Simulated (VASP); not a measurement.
# Si in VASP: single point with LDA

Aim: the single point of Si with LDA.

Everything below comes from runs of VASP 6.6.1. Logs are shortened: lines on timing, memory, paths and dates and some standing lists are left out, and cuts for length are marked.

## Step 1: The cell of the first run

The cell holds a slab with vacuum, 4 atoms: a = 3.820 Å, b = 3.820 Å, c = 20.877 Å, α = 90.00°, β = 90.00°, γ = 120.00°.

## Step 2: Single point, LDA

INCAR

```
SYSTEM = Si
PREC = Accurate
ENCUT = 400
EDIFF = 1E-6
ISMEAR = 0
SIGMA = 0.05
LREAL = .FALSE.
LASPH = .TRUE.
NELM = 120
ALGO = Normal
ISIF = 2
LWAVE = .FALSE.
LCHARG = .FALSE.
LDIPOL = .TRUE.
IDIPOL = 3
DIPOL = 0.5 0.5 0.286
NBANDS = 16
GGA_COMPAT = .FALSE.
NELMDL = -8
```

KPOINTS

```
regular mesh
0
G
  9 9 1
  0 0 0
```

POSCAR

```
Si
1.0
    3.8197534856      0.0000000000      0.0000000000
   -1.9098767428      3.3080035547      0.0000000000
    0.0000000000      0.0000000000     20.8774703619
Si
4
Direct
    0.3333333333      0.6666666667      0.1915940931
    0.0000000000      0.0000000000      0.2289407592
    0.0000000000      0.0000000000      0.3465910495
    0.6666666667      0.3333333333      0.3773191975
```

Potentials or basis: VASP PAW LDA potentials, release 64 (Si).

On the command line:

```sh
> cat potpaw_LDA.64/Si/POTCAR > POTCAR
> mpirun -np 1 vasp_std > vasp.out
```

OUTCAR:

```text
SYSTEM = Si
   PREC = Accurate
   ENCUT = 400
   EDIFF = 1E-6
   ISMEAR = 0
   LREAL = .FALSE.
   LASPH = .TRUE.
   NELM = 120
   ISIF = 2
   NELMDL = -8

 ion  position               nearest neighbor table
   1  0.333  0.667  0.192-   2 2.34   2 2.34   2 2.34
   2  0.000  0.000  0.229-   1 2.34   1 2.34   1 2.34   3 2.46
   3  0.000  0.000  0.347-   4 2.30   4 2.30   4 2.30   2 2.46
   4  0.667  0.333  0.377-   3 2.30   3 2.30   3 2.30

  LATTYP: Found a hexagonal cell.
 ALAT       =     3.8197534856
 C/A-ratio  =     5.4656590905

  Lattice vectors:

 A1 = (   3.8197534856,   0.0000000000,   0.0000000000)
 A2 = (  -1.9098767428,   3.3080035547,   0.0000000000)
 A3 = (   0.0000000000,   0.0000000000,  20.8774703619)

Analysis of symmetry for initial positions (statically):
=====================================================================
 Subroutine PRICEL returns:
 Original cell was already a primitive cell.

 Routine SETGRP: Setting up the symmetry group for a
 hexagonal supercell.

 Subroutine GETGRP returns: Found  6 space group operations
 (whereof  6 operations were pure point group operations)
 out of a pool of 24 trial point group operations.

The static configuration has the point symmetry C_3v.

Analysis of symmetry for dynamics (positions and initial velocities):
=====================================================================
 Subroutine PRICEL returns:
 Original cell was already a primitive cell.

 Routine SETGRP: Setting up the symmetry group for a
 hexagonal supercell.

 Subroutine GETGRP returns: Found  6 space group operations
 (whereof  6 operations were pure point group operations)
 out of a pool of 24 trial point group operations.

The dynamic configuration has the point symmetry C_3v.

 Subroutine INISYM returns: Found  6 space group operations
 (whereof  6 operations are pure point group operations),
 and found     1 'primitive' translations

----------------------------------------------------------------------------------------

                                     Primitive cell

  volume of cell :     263.8027

  direct lattice vectors                    reciprocal lattice vectors
     3.819753486  0.000000000  0.000000000     0.261796999  0.151148568  0.000000000
    -1.909876743  3.308003555  0.000000000     0.000000000  0.302297136  0.000000000
[... 84 lines left out ...]
   POTIM  = 0.5000    time-step for ionic-motion
   TEBEG  =    0.0;   TEEND  =   0.0 temperature during run
   PSTRESS=    0.0 pullay stress
   NELECT =      16.0000    total number of electrons
   NUPDOWN=      -1.0000    fix difference up-down
   EMIN   =  10.00;   EMAX   =-10.00  energy-range for DOS
   EFERMI =   0.00;   METHOD = LEGACY
   ISMEAR =     0;   SIGMA  =   0.05  broadening in eV -4-tet -1-fermi 0-gaus
   EFERMI_NEDOS =   21; number of points for ismear=-14 and -15
   IALGO  =     38    algorithm
   IMIX   =      4    mixing-type and parameters
     AMIX     =   0.40;   BMIX     =  1.00
     AMIX_MAG =   1.60;   BMIX_MAG =  1.00
  volume/ion in A,a.u.               =      65.95       445.06
  Fermi-wavevector in a.u.,A,eV,Ry     =   0.643213  1.215497  5.629050  0.413724
  Thomas-Fermi vector in A             =   1.710139
   LORBIT       =      0    0 simple, 1 ext, 2 COOP (PROOUT), +10 PAW based schemes
   GGA     = CA    functional components
   LHFCALC =     F    Hartree Fock is set to
   AEXX    =    0.0000 exact exchange contribution
   IVDW    =     0    specifies the selected vdW correction
   LEPSILON=     F    determine dielectric tensor
   LRPA    =     F    only Hartree local field effects (RPA)
 non-spin polarized calculation
 Gauss-broadening in eV      SIGMA  =   0.05
  energy-cutoff  :      400.00
  volume of cell :      263.80
 maximum number of plane-waves:      4821
 NGX is ok and might be reduce to    28

 dipolmoment           0.000000      0.000000      0.107293 electrons x Angstroem

 number of electron      16.0000000 magnetization

 dipolmoment           0.000000      0.000000     -0.009215 electrons x Angstroem

 Free energy of the ion-electron system (eV)
  ---------------------------------------------------
  ext. energy  EPLUGINS =         0.00000000
  ---------------------------------------------------
  free energy    TOTEN  =       -21.53692317 eV

  energy without entropy =      -21.53469527  energy(sigma->0) =      -21.53580922

 E-fermi :  -1.8181     XC(G=0):  -3.6513

 val. band max:       -1.8235328270   @ k =   0.3333   0.3333   0.0000
 cond. band min:      -1.4559375124   @ k =   0.2222   0.2222   0.0000
 fundamental gap:      0.3675953145
 Fermi energy:        -1.8181177263

 k-point     1 :       0.0000    0.0000    0.0000
  band No.  band energies     occupation
      1     -13.1455      2.00000
      2     -11.9409      2.00000
      3      -6.8015      2.00000
      4      -3.2462      2.00000
      5      -2.6552      2.00000
      6      -2.6552      2.00000
[... 205 lines left out ...]
      3      -8.9125      2.00000
      4      -8.4475      2.00000
      5      -5.9955      2.00000
      6      -5.5837      2.00000
[... 8 lines left out ...]
     15       4.6242      0.00000
     16       5.3125      0.00000

------------------------ aborting loop because EDIFF is reached ----------------------------------------

 vacuum level on the upper side and lower side of the slab       (xc-potential included)        -0.201        -0.072

  FORCE on cell =-STRESS in cart. coord.  units (eV):
  Direction    XX          YY          ZZ          XY          YZ          ZX
  --------------------------------------------------------------------------------------
  -------------------------------------------------------------------------------------
  Total       -0.9187159     -0.9187159     -0.5005200      0.0000000     -0.0000000      0.0000000
  in kB       -5.5797228     -5.5797228     -3.0398548      0.0000000     -0.0000000      0.0000000
  external PRESSURE =      -4.7331001 kB  Pullay stress =       0.0000000 kB

 VOLUME and BASIS-vectors are now :
 -----------------------------------------------------------------------------
  energy-cutoff  :      400.00
  volume of cell :      263.80
      direct lattice vectors                 reciprocal lattice vectors
     3.819753486  0.000000000  0.000000000     0.261796999  0.151148568  0.000000000
    -1.909876743  3.308003555  0.000000000     0.000000000  0.302297136  0.000000000
     0.000000000  0.000000000 20.877470362     0.000000000  0.000000000  0.047898523

 POSITION                                       TOTAL-FORCE (eV/Angst)
 -----------------------------------------------------------------------------------
     -0.00000      2.20534      4.00000         0.000000     -0.000000      0.624678
      0.00000      0.00000      4.77970        -0.000000     -0.000000     -0.624397
      0.00000      0.00000      7.23594        -0.000000      0.000000      0.002909
      1.90988      1.10267      7.87747         0.000000     -0.000000     -0.003190
 -----------------------------------------------------------------------------------
    total drift:                               -0.000000      0.000000      0.000030

  FREE ENERGIE OF THE ION-ELECTRON SYSTEM (eV)
  ---------------------------------------------------
  free  energy   TOTEN  =       -21.5369231651 eV

  energy  without entropy=      -21.5346952658  energy(sigma->0) =      -21.53580922

 vacuum level on the upper side and lower side of the slab         3.074         3.209
```

stdout:

```text
POSCAR found type information on POSCAR Si
 POSCAR found :  1 types and       4 ions
 scaLAPACK will be used
 LDA part: xc-table for (Slater(with rela. corr.)+CA(PZ))
 , standard interpolation
 POSCAR, INCAR and KPOINTS ok, starting setup
 FFT: planning ... GRIDC
 FFT: planning ... GRID_SOFT
 FFT: planning ... GRID
 WAVECAR not read
 entering main loop
```

It took 74 s on 1 thread of Intel Xeon 8481C, shared host; peak memory 0.24 GiB.

Results:

| Item | Value |
| --- | --- |
| Free energy | -21.5369 eV |
| Largest force | 0.625 eV/Å |
| Band gap on the k mesh | 0.03 eV (least direct gap 0.05 eV) |

Forces on the atoms (eV/Å):
```
Si   0.000  0.000  0.625
Si   0.000  0.000 -0.624
Si   0.000  0.000  0.003
Si   0.000  0.000 -0.003
```

Caveat: the smearing spreads over this small gap.

The gap in the log of VASP goes by the Fermi energy; the results here count the filled bands.